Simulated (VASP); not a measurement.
# Ti16S in VASP: relaxation of the atoms with PBE

Aim: the relaxation of the atoms of Ti16S with PBE.

Everything below comes from runs of VASP 6.6.1. Logs are shortened: lines on timing, memory, paths and dates and some standing lists are left out, and cuts for length are marked.

**1. The cell of the first run**

The cell holds a slab with vacuum, 17 atoms: a = 6.511 Å, b = 6.511 Å, c = 20.179 Å, α = 90.00°, β = 90.00°, γ = 90.00°.

**2. Relaxation of the atoms, PBE**

INCAR reads:

```
SYSTEM = Ti16S
PREC     = Accurate       ! precision mode
ENCUT    = 450            ! plane-wave cutoff, eV
EDIFF    = 1E-7           ! SCF threshold, eV
ISMEAR   = 0              ! smearing method
SIGMA    = 0.1            ! smearing width, eV
LREAL    = .FALSE.        ! projectors in reciprocal space
LASPH    = .TRUE.         ! aspherical terms in the spheres
NELM     = 120            ! most SCF steps
ALGO     = Normal         ! electronic algorithm
ISIF     = 2              ! what is computed and relaxed
LWAVE    = .FALSE.        ! write WAVECAR
LCHARG   = .FALSE.        ! write CHGCAR
LDIPOL   = .TRUE.       
IDIPOL   = 3            
DIPOL    = 0.5 0.5 0.325
GGA      = PE             ! functional
IBRION   = 2              ! ionic algorithm
NSW      = 36             ! ionic steps
EDIFFG   = -0.025         ! ionic threshold
GGA_COMPAT= .FALSE.      
NELMIN   = 4            
NELMDL   = -8           
KPAR     = 4
```

KPOINTS reads:

```
regular mesh
0
G
  4 4 1
  0 0 0
```

POSCAR reads:

```
Ti16S
1.0
    6.5106718526      0.0000000000      0.0000000000
    0.0000000000      6.5106718526      0.0000000000
    0.0000000000      0.0000000000     20.1793674177
Ti S
16 1
Selective dynamics
Direct
    0.2500000000      0.2500000000      0.1982222692  F F F
    0.2500000000      0.7500000000      0.1982222692  F F F
    0.7500000000      0.2500000000      0.1982222692  F F F
    0.7500000000      0.7500000000      0.1982222692  F F F
    0.0000000000      0.0000000000      0.2788822785  F F F
    0.0000000000      0.5000000000      0.2788822785  F F F
    0.5000000000      0.0000000000      0.2788822785  F F F
    0.5000000000      0.5000000000      0.2788822785  F F F
    0.2500000000      0.2500000000      0.3551865279  F F F
    0.2500000000      0.7500000000      0.3551865279  F F F
    0.7500000000      0.2500000000      0.3551865279  F F F
    0.7500000000      0.7500000000      0.3551865279  F F F
    0.0000000000      0.0000000000      0.4301109761  F F F
    0.0000000000      0.5000000000      0.4301109761  F F F
    0.5000000000      0.0000000000      0.4301109761  F F F
    0.5000000000      0.5000000000      0.4301109761  F F F
    0.2500000000      0.2500000000      0.4707465413  F F T
```

Potentials or basis: VASP PAW PBE potentials, release 64 (Ti_sv, S).

On the command line:

```
$ cat potpaw_PBE.64/Ti_sv/POTCAR potpaw_PBE.64/S/POTCAR > POTCAR
$ mpirun -np 4 vasp_std > vasp.out
```

OUTCAR:

```text
SYSTEM = Ti16S
   PREC = Accurate
   ENCUT = 450
   EDIFF = 1E-7
   ISMEAR = 0
   LREAL = .FALSE.
   LASPH = .TRUE.
   NELM = 120
   ISIF = 2
   GGA = PE
   IBRION = 2
   NSW = 36
   EDIFFG = -0.025
   NELMIN = 4
   NELMDL = -8

 ion  position               nearest neighbor table
   1  0.250  0.250  0.198-   5 2.82   6 2.82   7 2.82   8 2.82
   2  0.250  0.750  0.198-   5 2.82   6 2.82   7 2.82   8 2.82
   3  0.750  0.250  0.198-   5 2.82   6 2.82   7 2.82   8 2.82
   4  0.750  0.750  0.198-   5 2.82   6 2.82   7 2.82   8 2.82
   5  0.000  0.000  0.279-   9 2.77  10 2.77  11 2.77  12 2.77   1 2.82   2 2.82   3 2.82   4 2.82
[... 15 lines left out ...]
  13  0.000  0.000  0.430-  17 2.44  10 2.75  11 2.75  12 2.75   9 2.75
  14  0.000  0.500  0.430-  17 2.44  10 2.75  11 2.75  12 2.75   9 2.75
  15  0.500  0.000  0.430-  17 2.44  10 2.75  11 2.75  12 2.75   9 2.75
  16  0.500  0.500  0.430-  17 2.44  10 2.75  11 2.75  12 2.75   9 2.75
  17  0.250  0.250  0.471-   9 2.33  13 2.44  14 2.44  15 2.44  16 2.44

  LATTYP: Found a simple tetragonal cell.
 ALAT       =     6.5106718526
 C/A-ratio  =     3.0994293484

  Lattice vectors:

 A1 = (   6.5106718526,   0.0000000000,   0.0000000000)
 A2 = (   0.0000000000,   6.5106718526,   0.0000000000)
 A3 = (   0.0000000000,   0.0000000000,  20.1793674177)

Analysis of symmetry for initial positions (statically):
=====================================================================
 Subroutine PRICEL returns:
 Original cell was already a primitive cell.

 Routine SETGRP: Setting up the symmetry group for a
 simple tetragonal supercell.

 Subroutine GETGRP returns: Found  8 space group operations
 (whereof  2 operations were pure point group operations)
 out of a pool of 16 trial point group operations.

The static configuration has the point symmetry C_1h.
 The point group associated with its full space group is C_4v.

Analysis of symmetry for dynamics (positions and initial velocities):
=====================================================================
 Subroutine PRICEL returns:
 Original cell was already a primitive cell.

 Routine SETGRP: Setting up the symmetry group for a
 simple tetragonal supercell.

 Subroutine GETGRP returns: Found  8 space group operations
 (whereof  2 operations were pure point group operations)
 out of a pool of 16 trial point group operations.

The dynamic configuration has the point symmetry C_1h.
 The point group associated with its full space group is C_4v.

Analysis of constrained symmetry for selective dynamics:
[... 140 lines left out ...]
   IALGO  =     38    algorithm
   IMIX   =      4    mixing-type and parameters
     AMIX     =   0.40;   BMIX     =  1.00
     AMIX_MAG =   1.60;   BMIX_MAG =  1.00
  volume/ion in A,a.u.               =      50.32       339.55
  Fermi-wavevector in a.u.,A,eV,Ry     =   1.005179  1.899513 13.747126  1.010385
  Thomas-Fermi vector in A             =   2.137842
   LORBIT       =      0    0 simple, 1 ext, 2 COOP (PROOUT), +10 PAW based schemes
   GGA     = PE    functional components
   LHFCALC =     F    Hartree Fock is set to
   AEXX    =    0.0000 exact exchange contribution
   IVDW    =     0    specifies the selected vdW correction
   LEPSILON=     F    determine dielectric tensor
   LRPA    =     F    only Hartree local field effects (RPA)
 conjugate gradient relaxation of ions
 non-spin polarized calculation
 Gauss-broadening in eV      SIGMA  =   0.10
  energy-cutoff  :      450.00
  volume of cell :      855.38
 maximum number of plane-waves:     18589
 NGX is ok and might be reduce to    48

 dipolmoment           0.000000      0.000000     -0.131848 electrons x Angstroem

--------------------------------------- Ionic step        1  -------------------------------------------

 number of electron     198.0000049 magnetization

 Free energy of the ion-electron system (eV)
  ---------------------------------------------------
  ext. energy  EPLUGINS =         0.00000000
  ---------------------------------------------------
  free energy    TOTEN  =      -123.53651000 eV

  energy without entropy =     -123.37410332  energy(sigma->0) =     -123.45530666

------------------------ aborting loop because EDIFF is reached ----------------------------------------

  FORCE on cell =-STRESS in cart. coord.  units (eV):
  Direction    XX          YY          ZZ          XY          YZ          ZX
  --------------------------------------------------------------------------------------
  -------------------------------------------------------------------------------------
  Total      -10.3019163    -10.3019163      2.1615490      0.0000000     -0.0000000      0.0000000
  in kB      -19.2960954    -19.2960954      4.0487085      0.0000000     -0.0000000      0.0000000
  external PRESSURE =     -11.5144941 kB  Pullay stress =       0.0000000 kB
[... 140 lines left out ...]
--------------------------------------- Ionic step        4  -------------------------------------------

 number of electron     198.0000049 magnetization

 dipolmoment           0.000000      0.000000      0.130241 electrons x Angstroem

 Free energy of the ion-electron system (eV)
  ---------------------------------------------------
  ext. energy  EPLUGINS =         0.00000000
  ---------------------------------------------------
  free energy    TOTEN  =      -123.72814458 eV

  energy without entropy =     -123.56635563  energy(sigma->0) =     -123.64725011

 E-fermi :   0.5917     XC(G=0):  -4.8866

 val. band max:        0.5912339626   @ k =   0.5000   0.2500   0.0000
 cond. band min:       0.5924136336   @ k =   0.0000   0.0000   0.0000
 fundamental gap:      0.0011796710
 Fermi energy:         0.5917384738

 k-point     1 :       0.0000    0.0000    0.0000
  band No.  band energies     occupation
      1     -56.4752      2.00000
      2     -56.4649      2.00000
      3     -56.4559      2.00000
      4     -56.4495      2.00000
      5     -56.3456      2.00000
      6     -56.3276      2.00000
[... 673 lines left out ...]
    110       1.2559      0.00000
    111       1.2559      0.00000
 [bands above 111 left out]

------------------------ aborting loop because EDIFF is reached ----------------------------------------

 vacuum level on the upper side and lower side of the slab       (xc-potential included)         0.246        -0.295

  FORCE on cell =-STRESS in cart. coord.  units (eV):
  Direction    XX          YY          ZZ          XY          YZ          ZX
  --------------------------------------------------------------------------------------
  -------------------------------------------------------------------------------------
  Total      -11.5336158    -11.5336158     -2.2101871      0.0000000      0.0000000      0.0000000
  in kB      -21.6031411    -21.6031411     -4.1398104      0.0000000      0.0000000      0.0000000
  external PRESSURE =     -15.7820309 kB  Pullay stress =       0.0000000 kB
[... 32 lines left out ...]
  FREE ENERGIE OF THE ION-ELECTRON SYSTEM (eV)
  ---------------------------------------------------
  free  energy   TOTEN  =      -123.7281445795 eV

  energy  without entropy=     -123.5663556328  energy(sigma->0) =     -123.64725011

 reached required accuracy - stopping structural energy minimisation

 vacuum level on the upper side and lower side of the slab         4.343         3.781
```

OSZICAR:

```text
N       E                     dE             d eps       ncg     rms          rms(c)
DAV:   1     0.241415968858E+04    0.24142E+04   -0.10037E+05  1712   0.152E+03
DAV:   2     0.222358043489E+03   -0.21918E+04   -0.21497E+04  1482   0.517E+02
[... 105 lines left out ...]
DAV:   8    -0.123728145394E+03   -0.68547E-06   -0.24213E-05  1984   0.265E-02    0.134E-02
DAV:   9    -0.123728144147E+03    0.12470E-05   -0.11955E-05  1952   0.180E-02    0.633E-03
DAV:  10    -0.123728144247E+03   -0.99913E-07   -0.44293E-06  1840   0.120E-02    0.533E-03
DAV:  11    -0.123728144601E+03   -0.35367E-06   -0.31243E-06  1672   0.910E-03    0.566E-03
DAV:  12    -0.123728144368E+03    0.23243E-06   -0.20198E-06  1496   0.810E-03    0.106E-03
DAV:  13    -0.123728144520E+03   -0.15155E-06   -0.28315E-07  1264   0.256E-03    0.120E-03
DAV:  14    -0.123728144580E+03   -0.59699E-07   -0.87237E-08   986   0.200E-03
   4 F= -.12372814E+03 E0= -.12364725E+03  d E =-.191635E+00
```

It took 27 min on 4 MPI ranks of Intel Xeon 6975P-C (Granite Rapids), shared host; peak memory 0.96 GiB.

What came out:

```yaml
Free_energy: -123.7281 eV
Energy_gained_by_relaxing: 11.3 meV/atom
Ionic_steps: 4
Band_gap_on_the_k_mesh: zero (bands 99 and 100 overlap by 0.16 eV)
```

The path:
| step | energy change (eV) | largest force on free atoms (eV/Å) | pressure (GPa) |
| --- | --- | --- | --- |
| 1 | 0.0000 | 2.0314 | -1.15 |
| 2 | -0.1432 | 0.9370 | -1.37 |
| 3 | -0.1914 | 0.0608 | -1.59 |
| 4 | -0.1916 | 0.0074 | -1.58 |

Final structure:
```yaml
crystal:
  lattice:
    - [6.51067, 0.00000, 0.00000]
    - [0.00000, 6.51067, 0.00000]
    - [0.00000, 0.00000, 20.17937]
  atoms:
    - { symbol: Ti, position: [0.25000, 0.25000, 0.19822] }
    - { symbol: Ti, position: [0.25000, 0.75000, 0.19822] }
    - { symbol: Ti, position: [0.75000, 0.25000, 0.19822] }
    - { symbol: Ti, position: [0.75000, 0.75000, 0.19822] }
    - { symbol: Ti, position: [0.00000, 0.00000, 0.27888] }
    - { symbol: Ti, position: [0.00000, 0.50000, 0.27888] }
    - { symbol: Ti, position: [0.50000, 0.00000, 0.27888] }
    - { symbol: Ti, position: [0.50000, 0.50000, 0.27888] }
    - { symbol: Ti, position: [0.25000, 0.25000, 0.35519] }
    - { symbol: Ti, position: [0.25000, 0.75000, 0.35519] }
    - { symbol: Ti, position: [0.75000, 0.25000, 0.35519] }
    - { symbol: Ti, position: [0.75000, 0.75000, 0.35519] }
    - { symbol: Ti, position: [0.00000, 0.00000, 0.43011] }
    - { symbol: Ti, position: [0.00000, 0.50000, 0.43011] }
    - { symbol: Ti, position: [0.50000, 0.00000, 0.43011] }
    - { symbol: Ti, position: [0.50000, 0.50000, 0.43011] }
    - { symbol: S, position: [0.25000, 0.25000, 0.48102] }
```
